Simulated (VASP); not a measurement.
Wanted: the native input for a VASP 6.6.1 run.

- Task: single point
- Functional: PBE
- Potentials or basis: VASP PAW PBE potentials, release 64 (Pb_d, S)
- Cutoff: 500 eV
- k mesh: 10 × 10 × 10
- Occupations: gaussian, width 0.02 eV
- Spin: collinear spin, zero start
- Starting moments: [0.0, 0.0] μB
- Dipole correction: no
- Further INCAR settings: ALGO = Normal; EDIFF = 1e-06; NBANDS = 21

The structure of PbS lies in POSCAR:

```
PbS
1.0
    0.0000000000      3.0044185750      3.0044185750
    3.0044185750      0.0000000000      3.0044185750
    3.0044185750      3.0044185750      0.0000000000
Pb S
1 1
Direct
    0.0000000000      0.0000000000      0.0000000000
    0.5000000000      0.5000000000      0.5000000000
```

One way to write it, as run:

INCAR

```
SYSTEM = PbS
PREC = Accurate
ENCUT = 500
EDIFF = 1E-6
ISMEAR = 0
SIGMA = 0.02
LREAL = .False.
LASPH = .True.
NELM = 200
ALGO = Normal
ISIF = 2
LWAVE = .False.
LCHARG = .False.
ISPIN = 2
MAGMOM = 0 0
LORBIT = 11
GGA = PE
NBANDS = 21
GGA_COMPAT = .False.
```

KPOINTS

```
Automatic mesh
0
Gamma
  10 10 10
  0 0 0
```

Potentials or basis: VASP PAW PBE potentials, release 64 (Pb_d, S).

Launch:

```sh
$ cat potpaw_PBE.64/Pb_d/POTCAR potpaw_PBE.64/S/POTCAR > POTCAR
$ mpirun -np 1 vasp_std > vasp.out
```

Results of the run:

```json
{
  "Pressure": "-0.1 GPa",
  "Band gap on the k mesh": "0.50 eV",
  "Net moment": "0.00 μB per cell",
  "Valence electrons inside the program's atomic spheres": "Pb 11.82; S 3.68"
}
```

Caveat: spin-orbit coupling is left out, which moves the levels of the heavy elements.

Wall time 53 s on 1 thread of Intel Xeon 8481C, on a shared host, peak memory 0.25 GiB.
